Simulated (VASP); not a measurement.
A run of VASP 6.6.1:

Contents of INCAR:

```
ALGO = Normal ; DIPOL = 0.5 0.5 0.321
EDIFF = 1E-6 ; ENCUT = 520
GGA = CA ; IDIPOL = 3
ISIF = 2 ; ISMEAR = 0
LASPH = True ; LCHARG = True
LDIPOL = True ; LELF = True
LREAL = Auto ; LVACPOTAV = True
LVHAR = True ; LWAVE = False
NBANDS = 46 ; NELM = 60
PREC = Accurate ; SIGMA = 0.1
```

Contents of KPOINTS:

```
k-points
0
Gamma
  6 4 1
```

File POSCAR:

```
Be24Cl
1.0
    4.4524297778      0.0000000000      0.0000000000
    0.0000000000      7.0331519559      0.0000000000
    0.0000000000      0.0000000000     19.7998741415
Be Cl
24 1
Direct
    0.0000000000      0.3750000000      0.2020214862
    0.0000000000      0.8750000000      0.2020214862
    0.5000000000      0.3750000000      0.2020214862
    0.5000000000      0.8750000000      0.2020214862
    0.2500000000      0.1250000000      0.2344789088
    0.2500000000      0.6250000000      0.2344789088
    0.7500000000      0.1250000000      0.2344789088
    0.7500000000      0.6250000000      0.2344789088
    0.2500000000      0.3750000000      0.2993937541
    0.2500000000      0.8750000000      0.2993937541
    0.7500000000      0.3750000000      0.2993937541
    0.7500000000      0.8750000000      0.2993937541
    0.0000000000      0.1250000000      0.3261495625
    0.0000000000      0.6250000000      0.3261495625
    0.5000000000      0.1250000000      0.3261495625
    0.5000000000      0.6250000000      0.3261495625
    0.0000000000      0.3750000000      0.3969669015
    0.0000000000      0.8750000000      0.3969669015
    0.5000000000      0.3750000000      0.3969669015
    0.5000000000      0.8750000000      0.3969669015
    0.2500000000      0.1250000000      0.4191882273
    0.2500000000      0.6250000000      0.4191882273
    0.7500000000      0.1250000000      0.4191882273
    0.7500000000      0.6250000000      0.4191882273
    0.5000000000      0.2500000000      0.5012533151
```

Potentials or basis: VASP PAW LDA potentials, release 64 (Be, Cl).

Launch:

```sh
$ cat potpaw_LDA.64/Be/POTCAR potpaw_LDA.64/Cl/POTCAR > POTCAR
$ mpirun -np 1 vasp_std > vasp.out
```

Hardware: 1 thread of Intel(R) Xeon(R) 6975P-C (Granite Rapids), on a shared host.

Task: Estimate the wall time of this run.

Result: Wall time 21 min on 1 thread of Intel(R) Xeon(R) 6975P-C (Granite Rapids) (shared host), peak memory 0.57 GiB. Counts: scf iterations 28, k points 12.
